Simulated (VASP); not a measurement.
# C (Fd-3m) in VASP: further runs, part 2 of 2

VASP 6.6.1.

**3. Single point, PBE0**

POSCAR reads:

```
C
1.0
    0.0000000000      1.7801243542      1.7801243542
    1.7801243542      0.0000000000      1.7801243542
    1.7801243542      1.7801243542      0.0000000000
C
2
Direct
    0.0000000000      0.0000000000      0.0000000000
    0.2500000000      0.2500000000      0.2500000000
```

INCAR.step1 reads:

```
SYSTEM = C
PREC = Accurate
ENCUT = 520
EDIFF = 1E-5
ISMEAR = 0
SIGMA = 0.01
LREAL = .False.
LASPH = .True.
NELM = 60
ALGO = Normal
ISIF = 2
LWAVE = .True.
LCHARG = .False.
NBANDS = 11
GGA = PE
```

INCAR.step2 reads:

```
SYSTEM = C
PREC = Accurate
ENCUT = 520
EDIFF = 1E-7
ISMEAR = 0
SIGMA = 0.01
LREAL = .False.
LASPH = .True.
NELM = 60
ALGO = Normal
ISIF = 2
LWAVE = .False.
LCHARG = .False.
GGA = PE
LHFCALC = .True.
AEXX = 0.25
PRECFOCK = Normal
NBANDS = 11
ISTART = 1
```

KPOINTS reads:

```
Automatic mesh
0
Gamma
  8 8 8
  0 0 0
```

Potentials or basis: VASP PAW PBE potentials, release 64 (C).

Launch:

```bash
> cat potpaw_PBE.64/C/POTCAR > POTCAR
> cp INCAR.step1 INCAR
> mpirun -np 1 vasp_std > vasp.out
> cp INCAR.step2 INCAR
> mpirun -np 1 vasp_std > vasp.out
```

OUTCAR:

```text
SYSTEM = C
   PREC = Accurate
   ENCUT = 520
   EDIFF = 1E-7
   ISMEAR = 0
   LREAL = .False.
   LASPH = .True.
   NELM = 60
   ISIF = 2
   GGA = PE
   LHFCALC = .True.
   AEXX = 0.25
   PRECFOCK = Normal
   ISTART = 1

 ion  position               nearest neighbor table
   1  0.000  0.000  0.000-   2 1.54   2 1.54   2 1.54   2 1.54
   2  0.250  0.250  0.250-   1 1.54   1 1.54   1 1.54   1 1.54

  LATTYP: Found a face centered cubic cell.
 ALAT       =     3.5602487084

  Lattice vectors:

 A1 = (   0.0000000000,   1.7801243542,   1.7801243542)
 A2 = (   1.7801243542,   0.0000000000,   1.7801243542)
 A3 = (   1.7801243542,   1.7801243542,   0.0000000000)

Analysis of symmetry for initial positions (statically):
=====================================================================
 Subroutine PRICEL returns:
 Original cell was already a primitive cell.

 Routine SETGRP: Setting up the symmetry group for a
 face centered cubic supercell.

 Subroutine GETGRP returns: Found 48 space group operations
 (whereof 24 operations were pure point group operations)
 out of a pool of 48 trial point group operations.

The static configuration has the point symmetry T_d .
 The point group associated with its full space group is O_h .

Analysis of symmetry for dynamics (positions and initial velocities):
=====================================================================
 Subroutine PRICEL returns:
 Original cell was already a primitive cell.

 Routine SETGRP: Setting up the symmetry group for a
 face centered cubic supercell.

 Subroutine GETGRP returns: Found 48 space group operations
 (whereof 24 operations were pure point group operations)
 out of a pool of 48 trial point group operations.

The dynamic configuration has the point symmetry T_d .
 The point group associated with its full space group is O_h .

 Subroutine INISYM returns: Found 48 space group operations
 (whereof 24 operations are pure point group operations),
 and found     1 'primitive' translations

----------------------------------------------------------------------------------------

                                     Primitive cell

  volume of cell :      11.2819

  direct lattice vectors                    reciprocal lattice vectors
     0.000000000  1.780124354  1.780124354    -0.280879254  0.280879254  0.280879254
     1.780124354  0.000000000  1.780124354     0.280879254 -0.280879254  0.280879254
     1.780124354  1.780124354  0.000000000     0.280879254  0.280879254 -0.280879254

  length of vectors
     2.517476004  2.517476004  2.517476004     0.486497138  0.486497138  0.486497138

  position of ions in fractional coordinates (direct lattice)
     0.000000000  0.000000000  0.000000000
     0.250000000  0.250000000  0.250000000

  ion indices of the primitive-cell ions
   primitive index   ion index
                 1           1
                 2           2

----------------------------------------------------------------------------------------

 KPOINTS: Automatic mesh

Automatic generation of k-mesh.
 Grid dimensions read from file:
[... 49 lines left out ...]
   total plane-waves  NPLWV =   8000
   dimension x,y,z NGX =    20 NGY =   20 NGZ =   20
   dimension x,y,z NGXF=    40 NGYF=   40 NGZF=   40
   ions per type =               2
   NGX,Y,Z   is equivalent  to a cutoff of  13.21, 13.21, 13.21 a.u.
   NGXF,Y,Z  is equivalent  to a cutoff of  26.41, 26.41, 26.41 a.u.
 SYSTEM =  C
   PREC   = accura    normal or accurate (medium, high low for compatibility)
   ISTART =      1    job   : 0-new  1-cont  2-samecut
   ICHARG =      0    charge: 1-file 2-atom 10-const
   ISPIN  =      1    spin polarized calculation?
   LNONCOLLINEAR =      F non collinear calculations
   LSORBIT =      F    spin-orbit coupling
   LASPH  =      T    aspherical Exc in radial PAW
   ENCUT  =  520.0 eV  38.22 Ry    6.18 a.u.   4.68  4.68  4.68*2*pi/ulx,y,z
   NELM   =     60;   NELMIN=  2; NELMDL=  0     # of ELM steps
   EDIFF  = 0.1E-06   stopping-criterion for ELM
   LREAL  =      F    real-space projection
   EDIFFG = 0.1E-05   stopping-criterion for IOM
   NSW    =      0    number of steps for IOM
   IBRION =     -1    ionic relax: 0-MD 1-quasi-New 2-CG
   NFREE  =      0    steps in history (QN), initial steepest desc. (CG)
   ISIF   =      2    stress and relaxation
   ISYM   =      3    0-nonsym 1-usesym 2-fastsym
   POTIM  = 0.5000    time-step for ionic-motion
   TEBEG  =    0.0;   TEEND  =   0.0 temperature during run
   PSTRESS=    0.0 pullay stress
   NELECT =       8.0000    total number of electrons
   NUPDOWN=      -1.0000    fix difference up-down
   EMIN   =  10.00;   EMAX   =-10.00  energy-range for DOS
   EFERMI =   0.00;   METHOD = LEGACY
   ISMEAR =     0;   SIGMA  =   0.01  broadening in eV -4-tet -1-fermi 0-gaus
   EFERMI_NEDOS =   21; number of points for ismear=-14 and -15
   IALGO  =     38    algorithm
   IMIX   =      1    mixing-type and parameters
     AMIX     =   0.40;   BMIX     =  1.00
     AMIX_MAG =   1.60;   BMIX_MAG =  1.00
  volume/ion in A,a.u.               =       5.64        38.07
  Fermi-wavevector in a.u.,A,eV,Ry     =   1.459860  2.758735 28.996609  2.131191
  Thomas-Fermi vector in A             =   2.576377
   LORBIT       =      0    0 simple, 1 ext, 2 COOP (PROOUT), +10 PAW based schemes
   GGA     = PE    functional components
   LHFCALC =     T    Hartree Fock is set to
   PRECFOCK=normal    Normal, Fast or Accurate (Low or Medium for compatibility)
   ENCUT4O =  -1.0   cutoff for four orbital integrals eV
   NKREDX  =     1    reduce k-point grid by
   NKREDY  =     1    reduce k-point grid by
   NKREDZ  =     1    reduce k-point grid by
   AEXX    =    0.2500 exact exchange contribution
   HFSCREEN=    0.0000 screening length (either q_TF or 0.3 A-1)
   HFSCREENC=   0.0000 screening length for correlation (either q_TF or 0.3 A-1)
   ENCUTFOCK=  -1.0 apply spherical cutoff to Coloumb kernel
   IVDW    =     0    specifies the selected vdW correction
   LEPSILON=     F    determine dielectric tensor
   LRPA    =     F    only Hartree local field effects (RPA)
 non-spin polarized calculation
 Gauss-broadening in eV      SIGMA  =   0.01
  energy-cutoff  :      520.00
  volume of cell :       11.28
 maximum number of plane-waves:       314
  NGX = 16; NGY = 16; NGZ = 16

 number of electron       7.9999999 magnetization

 Free energy of the ion-electron system (eV)
  ---------------------------------------------------
  ext. energy  EPLUGINS =         0.00000000
  ---------------------------------------------------
  free energy    TOTEN  =       -22.13119755 eV

  energy without entropy =      -22.13119755  energy(sigma->0) =      -22.13119755

 E-fermi :   8.9020     XC(G=0): -10.4282

 val. band max:        8.8136102970   @ k =   0.0000   0.0000   0.0000
 cond. band min:      14.8696599173   @ k =   0.3750   0.3750   0.0000
 fundamental gap:      6.0560496203
 Fermi energy:         8.9019607528

 k-point     1 :       0.0000    0.0000    0.0000
  band No.  band energies     occupation
      1     -14.8493      2.00000
      2       8.8136      2.00000
      3       8.8136      2.00000
      4       8.8136      2.00000
      5      16.5444      0.00000
      6      16.5444      0.00000
      7      16.5444      0.00000
      8      24.9912      0.00000
      9      30.5252      0.00000
     10      37.9567      0.00000
     11      37.9567      0.00000
[... 309 lines left out ...]
 k-point    24 :      -0.3750    0.2500    0.1250
  band No.  band energies     occupation
      1      -7.4879      2.00000
      2      -4.8220      2.00000
      3       1.8316      2.00000
      4       3.6560      2.00000
      5      19.3312      0.00000
      6      20.6878      0.00000
      7      24.7390      0.00000
      8      26.6298      0.00000
      9      29.6642      0.00000
     10      35.9779      0.00000
     11      38.0185      0.00000

 [... further k-points ...]

------------------------ aborting loop because EDIFF is reached ----------------------------------------

  FORCE on cell =-STRESS in cart. coord.  units (eV):
  Direction    XX          YY          ZZ          XY          YZ          ZX
  --------------------------------------------------------------------------------------
  -------------------------------------------------------------------------------------
  Total       -0.3532887     -0.3532887     -0.3532887      0.0000000     -0.0000000      0.0000000
  in kB      -50.1717606    -50.1717606    -50.1717606      0.0000000     -0.0000000      0.0000000
  external PRESSURE =     -50.1717606 kB  Pullay stress =       0.0000000 kB

 VOLUME and BASIS-vectors are now :
 -----------------------------------------------------------------------------
  energy-cutoff  :      520.00
  volume of cell :       11.28
      direct lattice vectors                 reciprocal lattice vectors
     0.000000000  1.780124354  1.780124354    -0.280879254  0.280879254  0.280879254
     1.780124354  0.000000000  1.780124354     0.280879254 -0.280879254  0.280879254
     1.780124354  1.780124354  0.000000000     0.280879254  0.280879254 -0.280879254

 POSITION                                       TOTAL-FORCE (eV/Angst)
 -----------------------------------------------------------------------------------
      0.00000      0.00000      0.00000         0.000000      0.000000      0.000000
      0.89006      0.89006      0.89006        -0.000000     -0.000000     -0.000000
 -----------------------------------------------------------------------------------
    total drift:                                0.000000      0.000000     -0.000000

  FREE ENERGIE OF THE ION-ELECTRON SYSTEM (eV)
  ---------------------------------------------------
  free  energy   TOTEN  =       -22.1311975498 eV

  energy  without entropy=      -22.1311975498  energy(sigma->0) =      -22.13119755
```

Run time: 8.3 min. Hardware: 1 thread of Intel Xeon Platinum 8375C at 2.90GHz (Ice Lake), shared host; peak memory 0.13 GiB.

Results:

| Property | Result |
| --- | --- |
| Free energy | -22.1312 eV |
| Pressure | -5.0 GPa |
| Band gap on the k mesh | 6.06 eV (least direct gap 7.73 eV) |

Caveat: the cell stands under tension; the PAW data sets were made with another functional, which shifts forces and pressure a little. A k mesh can miss the band edges.

**4. Single point, r2SCAN0**

POSCAR is that of step 3.

INCAR.step1 reads:

```
  ALGO = Normal
  EDIFF = 1E-5
  ENCUT = 520
  GGA = PE
  ISIF = 2
  ISMEAR = 0
  LASPH = T
  LCHARG = F
  LREAL = F
  LWAVE = T
  NBANDS = 11
  NELM = 100
  PREC = Accurate
  SIGMA = 0.01
```

INCAR.step2 reads:

```
  AEXX = 0.25
  ALGO = Normal
  EDIFF = 1E-7
  ENCUT = 520
  ISIF = 2
  ISMEAR = 0
  ISTART = 1
  LASPH = T
  LCHARG = F
  LHFCALC = T
  LMIXTAU = T
  LREAL = F
  LWAVE = F
  METAGGA = R2SCAN
  NBANDS = 11
  NELM = 100
  PREC = Accurate
  PRECFOCK = Normal
  SIGMA = 0.01
```

KPOINTS reads:

```
k-points
0
Gamma
  8 8 8
```

Launch:

```bash
> cat potpaw_PBE.64/C/POTCAR > POTCAR
> cp INCAR.step1 INCAR
> mpirun -np 1 vasp_std > vasp.out
> cp INCAR.step2 INCAR
> mpirun -np 1 vasp_std > vasp.out
```

It took 8.3 min on 1 thread of Intel Xeon Platinum 8375C at 2.90GHz (Ice Lake), shared host; peak memory 0.13 GiB.

The run converged. Its results:

| Property | Result |
| --- | --- |
| Free energy | -23.1746 eV |
| Pressure | -6.9 GPa |
| Band gap on the k mesh | 6.14 eV (least direct gap 7.83 eV) |

Levels at points of the mesh, in eV from the valence-band top:
| k point | band 2 | band 3 | band 4 | band 5 | band 6 | band 7 |
| --- | --- | --- | --- | --- | --- | --- |
| (0.00, 0.00, 0.00) | 0.00 | 0.00 | 0.00 | 7.83 | 7.83 | 7.83 |
| (0.50, 0.00, 0.00) | -15.17 | -3.22 | -3.22 | 11.02 | 11.02 | 11.32 |
| (0.50, 0.50, 0.00) | -14.69 | -7.18 | -7.18 | 6.81 | 6.81 | 20.70 |

Caveat: the cell stands under tension; the PAW data sets were made with another functional, which shifts forces and pressure a little.

**5. The runs side by side**

```csv
task,level,cell,cutoff (eV),smearing,screening parameter,gap on the mesh (eV),pressure (GPa)
relaxation of cell and atoms,HSE06,relaxed,600,fermi-dirac 0.02 eV,0.2079 1/Å,5.32,0.0
single point,PBE0,as given,520,gaussian 0.01 eV,-,6.06,-5.0
single point,r2SCAN0,as given,520,gaussian 0.01 eV,-,6.14,-6.9
```

Alike in all rows: potentials or basis VASP PAW PBE potentials, release 64 (C); no spin polarisation; k mesh 8 × 8 × 8.

Caveats: the PAW data sets were made with another functional, which shifts forces and pressure a little; the cell stands under tension (at least some runs).

Absolute energies hang on the potentials; compare differences alone.
